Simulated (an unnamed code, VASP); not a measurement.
## CaO: VASP beside the unnamed code

```
CELL_PARAMETERS angstrom
0.00000 2.37107 2.37107
2.37107 0.00000 2.37107
2.37107 2.37107 0.00000
ATOMIC_POSITIONS crystal
Ca 0.00000 0.00000 0.00000
O 0.50000 0.50000 0.50000
```

Alike in both runs: task single point; functional r2SCAN; k mesh 10 × 10 × 10; occupations fermi-dirac, width 0.05 eV; no spin polarisation.

|  | VASP | unnamed code |
| --- | --- | --- |
| version | VASP 6.6.1 | unnamed code |
| potentials or method | VASP PAW PBE potentials, release 64 (Ca_sv, O_h) | unnamed-code PAW |
| plane-wave cutoff (eV) | 1480 | 500 |
| valence electrons in the cell | 16 | 16 |

|  | VASP | unnamed code | unnamed code less VASP |
| --- | --- | --- | --- |
| gap on the k mesh at the Fermi level (eV) | 4.18 | 4.19 | +0.008 |
| least direct gap on the mesh (eV) | 4.54 | 4.55 | +0.012 |
| pressure (GPa) | 5.3 | 4.2 | -1.13 |

VASP's potentials were made for PBE, not for r2SCAN.

How long it took:

|  | VASP | unnamed code |
| --- | --- | --- |
| wall time | not given | 1.1 s |
| run on | 1 core | 2 threads |
| processor | Intel Xeon Platinum 8259CL (Skylake/Cascade Lake) | Arm Neoverse V2 |
| launch command | `mpirun -np 1 vasp_std > vasp.out` | `dft run input.yaml --threads 2 --pin off --max-ram 5120MiB --backend cpu --events-out ev --progress --plain --runs-dir out` |

Each time is that of a single run on a shared host, so it is rough. A run may also have computed things that aren't shown. The unnamed code was a development build.
